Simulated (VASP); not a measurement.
Input of a VASP 6.6.1 run:

Contents of INCAR:

```
SYSTEM = Co
PREC = Accurate
ENCUT = 520
EDIFF = 1E-7
ISMEAR = -1
SIGMA = 0.05
LREAL = .False.
LASPH = .True.
NELM = 150
ALGO = Normal
ISIF = 2
LWAVE = .False.
LCHARG = .False.
ISPIN = 2
MAGMOM = 2 2 2 2
LORBIT = 11
LMAXMIX = 4
GGA = PS
NBANDS = 30
```

Contents of KPOINTS:

```
regular mesh
0
Gamma
  12 12 4
  0 0 0
```

The input POSCAR:

```
Co
1.0
    2.4418091044      0.0000000000      0.0000000000
   -1.2209045522      2.1146687156      0.0000000000
    0.0000000000      0.0000000000      7.9009589251
Co
4
Direct
    0.6666666667      0.3333333333      0.7500000000
    0.0000000000      0.0000000000      0.5000000000
    0.3333333333      0.6666666667      0.2500000000
    0.0000000000      0.0000000000      0.0000000000
```

Potentials or basis: VASP PAW PBE potentials, release 64 (Co).

Launch:

```bash
$ cat potpaw_PBE.64/Co/POTCAR > POTCAR
$ mpirun -np 1 vasp_std > vasp.out
```

Q: Predict the site moments.

A: Co +1.59, +1.57 (each value once) μB.

Q: What does it give for the pressure?

A: 4.0 GPa.

Caveat: the cell stands under pressure; the PAW data sets were made with another functional, which shifts forces and pressure a little.

The PBEsol single point behind this (4 atoms in its input) took 3.2 min of wall time on one MPI rank of Intel Xeon 6975P-C (Granite Rapids). The host was shared with other jobs.
